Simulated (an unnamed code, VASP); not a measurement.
## Si: VASP beside the unnamed code

File INCAR:

```
SYSTEM = Si
PREC = Accurate
ENCUT = 500
EDIFF = 1E-6
ISMEAR = 0
SIGMA = 0.15
LREAL = .False.
LASPH = .True.
NELM = 120
ALGO = Normal
ISIF = 2
LWAVE = .False.
LCHARG = .False.
NBANDS = 46
GGA_COMPAT = .False.
```

KPOINTS

```
regular mesh
0
Gamma
  7 7 4
  0 0 0
```

POSCAR

```
Si
1.0
   -3.2836945321      3.2836945321     -3.2836945321
   -3.2836945321     -3.2836945321      3.2836945321
    0.0000000000      7.9816026266      7.9816026266
Si
16
Direct
    0.8977581535      0.8977581535      0.6591922008
    0.3977581535      0.3977581535      0.2477842812
    0.2500000000      0.9544836931      0.7807699499
    0.7500000000      0.4544836931      0.3693620303
    0.6477581535      0.1477581535      0.6966437392
    0.1477581535      0.6477581535      0.2852358195
    0.7044836931      0.5000000000      0.5750659901
    0.2044836931      0.0000000000      0.1636580704
    0.6022418465      0.6022418465      0.0795318597
    0.1022418465      0.1022418465      0.4909397794
    0.2500000000      0.5455163069      0.7807699499
    0.7500000000      0.0455163069      0.3693620303
    0.8522418465      0.3522418465      0.0420803214
    0.3522418465      0.8522418465      0.4534882410
    0.2955163069      0.5000000000      0.5750659901
    0.7955163069      0.0000000000      0.1636580704
```

Input for the unnamed code:

```yaml
crystal:
  lattice:
    - [-3.2836945321, 3.2836945321, -3.2836945321]
    - [-3.2836945321, -3.2836945321, 3.2836945321]
    - [0.0, 7.9816026266, 7.9816026266]
  atoms:
    - { symbol: Si, position: [0.8977581535, 0.8977581535, 0.6591922008] }
    - { symbol: Si, position: [0.3977581535, 0.3977581535, 0.2477842812] }
    - { symbol: Si, position: [0.25, 0.9544836931, 0.7807699499] }
    - { symbol: Si, position: [0.75, 0.4544836931, 0.3693620303] }
    - { symbol: Si, position: [0.6477581535, 0.1477581535, 0.6966437392] }
    - { symbol: Si, position: [0.1477581535, 0.6477581535, 0.2852358195] }
    - { symbol: Si, position: [0.7044836931, 0.5, 0.5750659901] }
    - { symbol: Si, position: [0.2044836931, 0.0, 0.1636580704] }
    - { symbol: Si, position: [0.6022418465, 0.6022418465, 0.0795318597] }
    - { symbol: Si, position: [0.1022418465, 0.1022418465, 0.4909397794] }
    - { symbol: Si, position: [0.25, 0.5455163069, 0.7807699499] }
    - { symbol: Si, position: [0.75, 0.0455163069, 0.3693620303] }
    - { symbol: Si, position: [0.8522418465, 0.3522418465, 0.0420803214] }
    - { symbol: Si, position: [0.3522418465, 0.8522418465, 0.453488241] }
    - { symbol: Si, position: [0.2955163069, 0.5, 0.5750659901] }
    - { symbol: Si, position: [0.7955163069, 0.0, 0.1636580704] }
basis:
  ecutwfc: 420
kpoints:
  mp_grid: { grid: [7, 7, 4] }
hamiltonian:
  xc: lda
scf:
  occupations: { method: gaussian, width: 0.15 }
output:
  forces: true
  stress: true
  eigenvalues: true
  write_density: true
  write_potential: true
  elf: true
  volumetric_format: npy
```

Alike in both runs: task single point; functional LDA; k mesh 7 × 7 × 4; occupations gaussian, width 0.15 eV; no spin polarisation.

|  | VASP | unnamed code |
| --- | --- | --- |
| version | VASP 6.6.1 | unnamed code |
| potentials or method | VASP PAW LDA potentials, release 64 (Si) | scalar-relativistic, plane waves, PAW |
| plane-wave cutoff (eV) | 500 | 420 |
| valence electrons in the cell | 64 | 64 |

VASP gave:

- gap on the k mesh at the Fermi level (eV): none
- pressure (GPa): -2.5
- traceless stress, the component that is largest in VASP (GPa): -0.54
- rms of the force components (eV/Å): 0.277

Problem. Estimate the unnamed code's values.

Solution. gap on the k mesh at the Fermi level (eV): none; pressure (GPa): -2.5; traceless stress, the component that is largest in VASP (GPa): -0.54; rms of the force components (eV/Å): 0.275.

LDA's correlation is that of Perdew and Zunger in VASP and of Perdew and Wang (1992) in the unnamed code. Atom by atom the forces differ by 0.004 eV/Å (rms over components). A gap of «none» marks a metal or a gap that the smearing closes.

How long it took:

|  | VASP | unnamed code |
| --- | --- | --- |
| wall time | not given | 89 s |
| run on | 1 core | 2 threads |
| processor | virtual AMD Turin | Intel Xeon Platinum 8259CL (Skylake/Cascade Lake) |
| launch command | `mpirun -np 1 vasp_std > vasp.out` | `dft run input.yaml --threads 2 --pin off --max-ram 5120MiB --backend cpu --events-out ev --progress --plain --runs-dir out` |

Each run was timed once on a host shared with other jobs, which can slow it. A run may also have computed things that aren't shown. The unnamed code was a development build. These times show the scale of the cost.
